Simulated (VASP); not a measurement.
# CdS (P6_3mc) in VASP: settings compared

The runs below take CdS through relaxation of cell and atoms, with revPBE+D3(BJ), PBEsol.

Program: VASP 6.6.1. These are calculated values, not measurements. Logs are shortened: lines on timing, memory, paths and dates and some standing lists are left out, and cuts for length are marked.

## 1. The cell of the first run

The structure is hexagonal, space group P6_3mc (No. 186). The conventional cell has a = 4.150 Å, b = 4.150 Å, c = 6.737 Å, α = 90.00°, β = 90.00°, γ = 120.00°. Within 3.3 Å of Cd (site symmetry 3m) lie 4 S at 2.53 to 2.54 Å. Within 3.3 Å of S (site symmetry 3m) lie 4 Cd at 2.53 to 2.54 Å.

## 2. Relaxation of cell and atoms, revPBE+D3(BJ)

Contents of INCAR:

```
  PREC = Accurate
  ENCUT = 600
  EDIFF = 1E-6
  ISMEAR = 0
  SIGMA = 0.01
  LREAL = F
  LASPH = T
  NELM = 100
  ALGO = Normal
  ISIF = 3
  LWAVE = F
  LCHARG = F
  GGA = RE
  IVDW = 12
  IBRION = 2
  NSW = 100
  EDIFFG = -0.02
```

Contents of KPOINTS:

```
regular mesh
0
Gamma
  12 12 4
```

Contents of POSCAR:

```
CdS
1.0
    4.1500000000      0.0000000000      0.0000000000
   -2.0750000000      3.5940054257      0.0000000000
    0.0000000000      0.0000000000      6.7370000000
Cd S
2 2
Direct
    0.3333333333      0.6666666667      0.0000000000
    0.6666666667      0.3333333333      0.5000000000
    0.3333333333      0.6666666667      0.3750000000
    0.6666666667      0.3333333333      0.8750000000
```

Potentials or basis: VASP PAW PBE potentials, release 64 (Cd, S).

Launch:

```console
$ cat potpaw_PBE.64/Cd/POTCAR potpaw_PBE.64/S/POTCAR > POTCAR
$ mpirun -np 1 vasp_std > vasp.out
```

OUTCAR:

```text
PREC = Accurate
   ENCUT = 600
   EDIFF = 1E-6
   ISMEAR = 0
   LREAL = F
   LASPH = T
   NELM = 100
   ISIF = 3
   GGA = RE
   IVDW = 12
   IBRION = 2
   NSW = 100
   EDIFFG = -0.02
 IVDW          = 12

 ion  position               nearest neighbor table
   1  0.333  0.667  0.000-   3 2.53   4 2.54   4 2.54   4 2.54
   2  0.667  0.333  0.500-   4 2.53   3 2.54   3 2.54   3 2.54
   3  0.333  0.667  0.375-   1 2.53   2 2.54   2 2.54   2 2.54
   4  0.667  0.333  0.875-   2 2.53   1 2.54   1 2.54   1 2.54

  LATTYP: Found a hexagonal cell.
 ALAT       =     4.1500000000
 C/A-ratio  =     1.6233734940

  Lattice vectors:

 A1 = (   4.1500000000,   0.0000000000,   0.0000000000)
 A2 = (  -2.0750000000,   3.5940054257,   0.0000000000)
 A3 = (   0.0000000000,   0.0000000000,   6.7370000000)

Analysis of symmetry for initial positions (statically):
=====================================================================
 Subroutine PRICEL returns:
 Original cell was already a primitive cell.

 Routine SETGRP: Setting up the symmetry group for a
 hexagonal supercell.

 Subroutine GETGRP returns: Found 12 space group operations
 (whereof  6 operations were pure point group operations)
 out of a pool of 24 trial point group operations.

The static configuration has the point symmetry C_3v.
 The point group associated with its full space group is C_6v.

Analysis of symmetry for dynamics (positions and initial velocities):
=====================================================================
 Subroutine PRICEL returns:
 Original cell was already a primitive cell.

 Routine SETGRP: Setting up the symmetry group for a
 hexagonal supercell.

 Subroutine GETGRP returns: Found 12 space group operations
 (whereof  6 operations were pure point group operations)
 out of a pool of 24 trial point group operations.

The dynamic configuration has the point symmetry C_3v.
 The point group associated with its full space group is C_6v.

 Subroutine INISYM returns: Found 12 space group operations
 (whereof  6 operations are pure point group operations),
 and found     1 'primitive' translations

----------------------------------------------------------------------------------------

                                     Primitive cell

  volume of cell :     100.4832

  direct lattice vectors                    reciprocal lattice vectors
     4.150000000  0.000000000  0.000000000     0.240963855  0.139120547  0.000000000
    -2.075000000  3.594005426  0.000000000     0.000000000  0.278241094  0.000000000
     0.000000000  0.000000000  6.737000000     0.000000000  0.000000000  0.148434021

  length of vectors
     4.150000000  4.150000000  6.737000000     0.278241094  0.278241094  0.148434021

  position of ions in fractional coordinates (direct lattice)
     0.333333333  0.666666667  0.000000000
     0.666666667  0.333333333  0.500000000
     0.333333333  0.666666667  0.375000000
     0.666666667  0.333333333  0.875000000

  ion indices of the primitive-cell ions
   primitive index   ion index
                 1           1
                 2           2
                 3           3
                 4           4

----------------------------------------------------------------------------------------

 KPOINTS: regular mesh

Automatic generation of k-mesh.
 Grid dimensions read from file:
 generate k-points for:   12   12    4

 Generating k-lattice:

  Cartesian coordinates                     Fractional coordinates (reciprocal lattice)
     0.020080321  0.011593379  0.000000000     0.083333333  0.000000000  0.000000000
     0.000000000  0.023186758  0.000000000     0.000000000  0.083333333  0.000000000
     0.000000000  0.000000000  0.037108505     0.000000000  0.000000000  0.250000000

  Length of vectors
     0.023186758  0.023186758  0.037108505

  Shift w.r.t. Gamma in fractional coordinates (k-lattice)
     0.000000000  0.000000000  0.000000000

 Subroutine IBZKPT returns following result:
 ===========================================

 Found     57 irreducible k-points:

 Following reciprocal coordinates:
            Coordinates               Weight
  0.000000  0.000000  0.000000      1.000000
  0.083333  0.000000  0.000000      6.000000
  0.166667 -0.000000  0.000000      6.000000
  0.250000 -0.000000  0.000000      6.000000
  0.333333  0.000000  0.000000      6.000000
  0.416667 -0.000000  0.000000      6.000000
[... 16 lines left out ...]
  0.250000 -0.000000  0.250000     12.000000
  0.333333  0.000000  0.250000     12.000000
 [... further k-points ...]
   k-points           NKPTS =     57   k-points in BZ     NKDIM =     57   number of bands    NBANDS=     22
   number of dos      NEDOS =    301   number of ions     NIONS =      4
   total plane-waves  NPLWV =  69984
   dimension x,y,z NGX =    36 NGY =   36 NGZ =   54
   dimension x,y,z NGXF=    72 NGYF=   72 NGZF=  108
   ions per type =               2   2
   NGX,Y,Z   is equivalent  to a cutoff of  14.42, 14.42, 13.33 a.u.
   NGXF,Y,Z  is equivalent  to a cutoff of  28.84, 28.84, 26.65 a.u.
 SYSTEM =  unknown system
   PREC   = accura    normal or accurate (medium, high low for compatibility)
   ISTART =      0    job   : 0-new  1-cont  2-samecut
   ICHARG =      2    charge: 1-file 2-atom 10-const
   ISPIN  =      1    spin polarized calculation?
   LNONCOLLINEAR =      F non collinear calculations
   LSORBIT =      F    spin-orbit coupling
   LASPH  =      T    aspherical Exc in radial PAW
   ENCUT  =  600.0 eV  44.10 Ry    6.64 a.u.   8.29  8.29 13.46*2*pi/ulx,y,z
   NELM   =    100;   NELMIN=  2; NELMDL= -5     # of ELM steps
   EDIFF  = 0.1E-05   stopping-criterion for ELM
   LREAL  =      F    real-space projection
   EDIFFG = -.2E-01   stopping-criterion for IOM
   NSW    =    100    number of steps for IOM
   IBRION =      2    ionic relax: 0-MD 1-quasi-New 2-CG
   NFREE  =      1    steps in history (QN), initial steepest desc. (CG)
   ISIF   =      3    stress and relaxation
   ISYM   =      2    0-nonsym 1-usesym 2-fastsym
   POTIM  = 0.5000    time-step for ionic-motion
   TEBEG  =    0.0;   TEEND  =   0.0 temperature during run
   PSTRESS=    0.0 pullay stress
   NELECT =      36.0000    total number of electrons
   NUPDOWN=      -1.0000    fix difference up-down
   EMIN   =  10.00;   EMAX   =-10.00  energy-range for DOS
   EFERMI =   0.00;   METHOD = LEGACY
   ISMEAR =     0;   SIGMA  =   0.01  broadening in eV -4-tet -1-fermi 0-gaus
   EFERMI_NEDOS =   21; number of points for ismear=-14 and -15
   IALGO  =     38    algorithm
   IMIX   =      4    mixing-type and parameters
     AMIX     =   0.40;   BMIX     =  1.00
     AMIX_MAG =   1.60;   BMIX_MAG =  1.00
  volume/ion in A,a.u.               =      25.12       169.52
  Fermi-wavevector in a.u.,A,eV,Ry     =   1.162727  2.197236 18.394190  1.351935
  Thomas-Fermi vector in A             =   2.299285
   LORBIT       =      0    0 simple, 1 ext, 2 COOP (PROOUT), +10 PAW based schemes
   GGA     = RE    functional components
   LHFCALC =     F    Hartree Fock is set to
   AEXX    =    0.0000 exact exchange contribution
   IVDW    =    12    specifies the selected vdW correction
   LEPSILON=     F    determine dielectric tensor
   LRPA    =     F    only Hartree local field effects (RPA)
 conjugate gradient relaxation of ions
 non-spin polarized calculation
 Gauss-broadening in eV      SIGMA  =   0.01
  energy-cutoff  :      600.00
  volume of cell :      100.48
 maximum number of plane-waves:      3378
 NGX is ok and might be reduce to    36

--------------------------------------- Ionic step        1  -------------------------------------------

 number of electron      36.0000008 magnetization

 Free energy of the ion-electron system (eV)
  ---------------------------------------------------
  ext. energy  EPLUGINS =         0.00000000
  ---------------------------------------------------
  free energy    TOTEN  =       -11.10227126 eV

  energy without entropy =      -11.10227126  energy(sigma->0) =      -11.10227126

------------------------ aborting loop because EDIFF is reached ----------------------------------------

 Edisp (eV)   -2.33144

 E8    (eV) :    -1.5804

  FORCE on cell =-STRESS in cart. coord.  units (eV):
  Direction    XX          YY          ZZ          XY          YZ          ZX
  --------------------------------------------------------------------------------------
  -------------------------------------------------------------------------------------
  Total      -0.32835    -0.32835     0.10486     0.00000     0.00000    -0.00000
  in kB      -5.23543    -5.23543     1.67191     0.00000     0.00000    -0.00000
  external pressure =       -2.93 kB  Pullay stress =        0.00 kB
[... 65 lines left out ...]
  energy  without entropy=      -13.4351343135  energy(sigma->0) =      -13.43513431

--------------------------------------- Ionic step        3  -------------------------------------------

 number of electron      36.0000005 magnetization

 Free energy of the ion-electron system (eV)
  ---------------------------------------------------
  ext. energy  EPLUGINS =         0.00000000
  ---------------------------------------------------
  free energy    TOTEN  =       -11.08911888 eV

  energy without entropy =      -11.08911888  energy(sigma->0) =      -11.08911888

 E-fermi :   1.3835     XC(G=0):  -8.9252

 val. band max:        1.3417784721   @ k =   0.0000   0.0000   0.0000
 cond. band min:       2.6875504185   @ k =   0.0000   0.0000   0.0000
 fundamental gap:      1.3457719464
 Fermi energy:         1.3834611845

 k-point     1 :       0.0000    0.0000    0.0000
  band No.  band energies     occupation
      1     -10.9725      2.00000
      2     -10.5552      2.00000
      3      -6.3447      2.00000
      4      -6.3349      2.00000
      5      -6.3349      2.00000
      6      -6.2511      2.00000
[... 574 lines left out ...]
      6      -6.1123      2.00000
[... 14 lines left out ...]
     21       6.9317      0.00000
     22       7.1735      0.00000

 [... further k-points ...]

------------------------ aborting loop because EDIFF is reached ----------------------------------------

 Edisp (eV)   -2.34609

 E8    (eV) :    -1.5905

  FORCE on cell =-STRESS in cart. coord.  units (eV):
  Direction    XX          YY          ZZ          XY          YZ          ZX
  --------------------------------------------------------------------------------------
  -------------------------------------------------------------------------------------
  Total       0.00265     0.00265     0.00940     0.00000     0.00000     0.00000
  in kB       0.04244     0.04244     0.15071     0.00000     0.00000     0.00000
  external pressure =        0.08 kB  Pullay stress =        0.00 kB
[... 19 lines left out ...]
  FREE ENERGIE OF THE ION-ELECTRON SYSTEM (eV)
  ---------------------------------------------------
  free  energy   TOTEN  =       -13.4352093568 eV

  energy  without entropy=      -13.4352093568  energy(sigma->0) =      -13.43520936

 reached required accuracy - stopping structural energy minimisation
```

Wall time 4.2 min (1 thread of AMD EPYC 9R14 (Zen 4), shared host); peak memory 0.32 GiB.

Results:

```yaml
Free_energy: -13.4352 eV
Relaxed_volume: 24.98 Å³/atom
Relaxed_cell: a = 4.137 Å, b = 4.137 Å, c = 6.744 Å, α = 90.00°, β = 90.00°, γ = 120.00°
Space_group_after_relaxing_to_0.1_Å: P6_3mc (No. 186)
Energy_gained_by_relaxing: 0.4 meV/atom
Ionic_steps: 3
Pressure_after_relaxing: 0.0 GPa
Largest_force_after_relaxing: 0.004 eV/Å
Band_gap_on_the_k_mesh: 1.35 eV
Dispersion_energy_per_atom: -0.587 eV
```

Forces on the atoms (eV/Å):
```
Cd   0.000  0.000 -0.004
Cd   0.000  0.000 -0.004
S    0.000  0.000  0.004
S    0.000  0.000  0.004
```

The path:
```csv
step,energy change (eV),largest force (eV/Å),pressure (GPa),volume (Å³)
1,0.0000,0.0680,-0.29,100.48
2,-0.0014,0.0102,0.10,99.81
3,-0.0015,0.0043,0.01,99.94
```

Final structure:
```yaml
crystal:
  lattice:
    - [4.13658, 0.00000, 0.00000]
    - [-2.06829, 3.58238, 0.00000]
    - [0.00000, 0.00000, 6.74396]
  atoms:
    - { symbol: Cd, position: [0.33333, 0.66667, 0.99960] }
    - { symbol: Cd, position: [0.66667, 0.33333, 0.49960] }
    - { symbol: S, position: [0.33333, 0.66667, 0.37540] }
    - { symbol: S, position: [0.66667, 0.33333, 0.87540] }
```

Caveat: the PAW data sets were made with another functional, which shifts forces and pressure a little. As with any semilocal functional, this revPBE gap is likely too small.

(Part 1 of 2 ends here.)
